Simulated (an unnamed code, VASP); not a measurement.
**BeTe: VASP beside the unnamed code**

```xyz
2
Lattice="0.0134 2.8279 2.8279 2.8279 0.0134 2.8279 2.8279 2.8279 0.0134" Properties=species:S:1:pos:R:3 pbc="T T T"
Be    0.0015    0.0015    0.0015
Te    1.4158    1.4158    1.4158
```

Change from the starting cell: epitaxial_111 strain -0.5%.

Alike in both runs: task single point; functional r2SCAN; k mesh 8 × 8 × 8; no spin polarisation.

|  | VASP | unnamed code |
| --- | --- | --- |
| version | VASP 6.6.1 | unnamed code |
| potentials or method | VASP PAW PBE potentials, release 64 (Be, Te) | plane waves, PAW |
| plane-wave cutoff (eV) | 520 | 500 |
| occupations | gaussian, width 0.01 eV | fixed |
| valence electrons in the cell | 8 | 18 |

```tsv
	VASP	unnamed code	unnamed code less VASP
gap on the k mesh at the Fermi level (eV)	2.33	2.34	+0.007
pressure (GPa)	0.7	0.5	-0.17
traceless stress, the component that is largest in VASP (GPa)	-0.25	-0.25	+0.001
```

VASP's potentials were made for PBE, not for r2SCAN. VASP's potentials hold 8 valence electrons a cell and the unnamed code's 18, so a difference there can come from the potentials and not from the codes.

Spin-orbit coupling is off throughout.

Run times:

|  | VASP | unnamed code |
| --- | --- | --- |
| wall time | not given | 6.5 s |
| run on | 1 core | 2 threads |
| processor | Intel Xeon 6975P-C (Granite Rapids) | Intel Xeon Platinum 8175M (Skylake/Cascade Lake) |
| launch command | `mpirun -np 1 vasp_std > vasp.out` | `dft run input.yaml --threads 2 --pin off --max-ram 2211MiB --backend cpu --events-out ev --progress --plain --runs-dir out` |

Each time is that of a single run on a shared host, so it is rough. A run may also have computed things that aren't shown. The unnamed code was a development build. These times show the scale of the cost.
